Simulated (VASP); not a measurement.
Input of a VASP 6.6.1 run:

INCAR

```
PREC = Accurate ; ENCUT = 520
EDIFF = 1E-6 ; ISMEAR = -1
SIGMA = 0.02 ; LREAL = False
LASPH = True ; NELM = 100
ALGO = Normal ; ISIF = 2
LWAVE = False ; LCHARG = False
LDIPOL = True ; IDIPOL = 3
DIPOL = 0.5 0.5 0.298 ; GGA = PE
NBANDS = 20
```

Contents of KPOINTS:

```
Automatic mesh
0
Gamma
  12 12 1
```

Contents of POSCAR:

```
WSO
1.0
    3.0053132342      0.0000000000      0.0000000000
   -1.5026566171      2.6026776072      0.0000000000
    0.0000000000      0.0000000000     30.2124244000
W O S
1 1 1
Direct
    0.3333333333      0.6666666667      0.3030654136
    0.6666666667      0.3333333333      0.3416481982
    0.6666666667      0.3333333333      0.2489584630
```

Potentials or basis: VASP PAW PBE potentials, release 64 (W_sv, O, S).

The run is started by

```console
$ cat potpaw_PBE.64/W_sv/POTCAR potpaw_PBE.64/O/POTCAR potpaw_PBE.64/S/POTCAR > POTCAR
$ mpirun -np 1 vasp_std > vasp.out
```

(1) Predict the largest force.

(2) Predict the band gap on the k mesh.

Results:

(1) 0.144 eV/Å.

(2) 1.55 eV (least direct gap 2.34 eV).

Caveat: spin-orbit coupling is left out, which moves the levels of the heavy elements.

The PBE single point behind this (3 atoms in its input) took 3.5 min (wall time) on one MPI rank of Intel Xeon 8259CL. The host was shared with other jobs.
